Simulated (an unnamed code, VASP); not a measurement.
Two plane-wave programs on NbAs

```
CELL_PARAMETERS angstrom
0.00000 2.64211 2.64211
2.64211 0.00000 2.64211
2.64211 2.64211 0.00000
ATOMIC_POSITIONS crystal
Nb 0.00000 0.00000 0.00000
As 0.50000 0.50000 0.50000
```

Alike in both runs: task relaxation of cell and atoms; functional PBE; k mesh 18 × 18 × 18; occupations gaussian, width 0.1 eV; no spin polarisation.

|  | VASP | unnamed code |
| --- | --- | --- |
| version | VASP 6.6.1 | unnamed code |
| potentials or method | VASP PAW PBE potentials, release 64 (Nb_sv, As) | scalar-relativistic, plane waves, PAW |
| plane-wave cutoff (eV) | 600 | 420 |
| valence electrons in the cell | 18 | 28 |

```csv
,VASP,unnamed code,unnamed code less VASP
"gap on the k mesh at the Fermi level, each at its own relaxed structure (eV)",none,none,-
relaxed volume (Å³/atom),18.33,18.33,-0.003
relaxed length of the cell vector where the two differ most in proportion (Å),3.729,3.729,-0.0002
```

A gap of «none» marks a metal or a gap that the smearing closes. VASP's potentials hold 18 valence electrons a cell and the unnamed code's 28, so a difference there can come from the potentials and not from the codes.

Noted on VASP's run: too few bands were computed for a metal, which touches its energy and stress.

Cost of the runs:

- unnamed code: 16 s of wall time on 1 thread of an Intel Xeon 6975P-C (Granite Rapids), started by `dft run input.yaml --threads 1 --pin off --max-ram 2560MiB --backend cpu --events-out ev --progress --plain --runs-dir out`.

Each run was timed once on a host shared with other jobs, which can slow it. The unnamed code's time covers its whole relaxation, of 4 steps. The unnamed code was a development build.
